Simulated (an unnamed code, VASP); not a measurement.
**One calculation of B3Ru, two programs**

Contents of INCAR:

```
SYSTEM = B3Ru
PREC = Accurate
ENCUT = 500
EDIFF = 1E-7
ISMEAR = 0
SIGMA = 0.1
LREAL = .False.
LASPH = .True.
NELM = 120
ALGO = Normal
ISIF = 3
LWAVE = .False.
LCHARG = .False.
GGA = PE
IBRION = 2
NSW = 90
EDIFFG = -0.04
GGA_COMPAT = .False.
NELMIN = 4
```

The input KPOINTS:

```
regular mesh
0
Gamma
  6 6 6
  0 0 0
```

Contents of POSCAR:

```
B3Ru
1.0
    0.0000000000      2.5688362600      2.5688362600
    2.5688362600      0.0000000000      2.5688362600
    2.5688362600      2.5688362600      0.0000000000
B Ru
3 1
Direct
    0.2500000000      0.2500000000      0.2500000000
    0.7500000000      0.7500000000      0.7500000000
    0.5000000000      0.5000000000      0.5000000000
    0.0000000000      0.0000000000      0.0000000000
```

Input for the unnamed code:

```yaml
crystal:
  lattice:
    - [0.0, 2.56883626, 2.56883626]
    - [2.56883626, 0.0, 2.56883626]
    - [2.56883626, 2.56883626, 0.0]
  atoms:
    - { symbol: B, position: [0.25, 0.25, 0.25] }
    - { symbol: B, position: [0.75, 0.75, 0.75] }
    - { symbol: B, position: [0.5, 0.5, 0.5] }
    - { symbol: Ru, position: [0.0, 0.0, 0.0] }
basis:
  ecutwfc: 420
kpoints:
  mp_grid: { grid: [6, 6, 6] }
hamiltonian:
  xc: pbe
scf:
  occupations: { method: gaussian, width: 0.1 }
  lower_state_search: "off"
output:
  forces: true
  stress: true
  eigenvalues: true
relax:
  adjacent_minimum: "off"
  f_tol: 0.04
  max_steps: 70
  cell: { stress_tol: 0.4 }
```

Change from the starting cell: species swapped into the V3Mo type (Fm-3m, No. 225).

Alike in both runs: task relaxation of cell and atoms; functional PBE; k mesh 6 × 6 × 6; occupations gaussian, width 0.1 eV; no spin polarisation.

|  | VASP | unnamed code |
| --- | --- | --- |
| version | VASP 6.6.1 | unnamed code |
| potentials or method | VASP PAW PBE potentials, release 64 (B, Ru_pv) | scalar-relativistic, plane waves, PAW |
| plane-wave cutoff (eV) | 500 | 420 |
| valence electrons in the cell | 23 | 25 |

|  | VASP | unnamed code | unnamed code less VASP |
| --- | --- | --- | --- |
| gap on the k mesh at the Fermi level, each at its own relaxed structure (eV) | none | none | - |
| relaxed volume (Å³/atom) | 8.33 | 8.33 | -0.001 |
| relaxed length of the cell vector where the two differ most in proportion (Å) | 3.612 | 3.612 | -0.0002 |

A gap of «none» marks a metal or a gap that the smearing closes. VASP's potentials hold 23 valence electrons a cell and the unnamed code's 25, so a difference there can come from the potentials and not from the codes.

Cost of the runs:

- unnamed code: 3.2 s of wall time on 1 thread of an Arm Neoverse V1, started by `dft run input.yaml --threads 1 --pin off --max-ram 2560MiB --backend cpu --events-out ev --progress --plain --runs-dir out`.

Each time is that of a single run on a shared host, so it is rough. The unnamed code's time covers its whole relaxation, of 4 steps. The unnamed code was a development build.
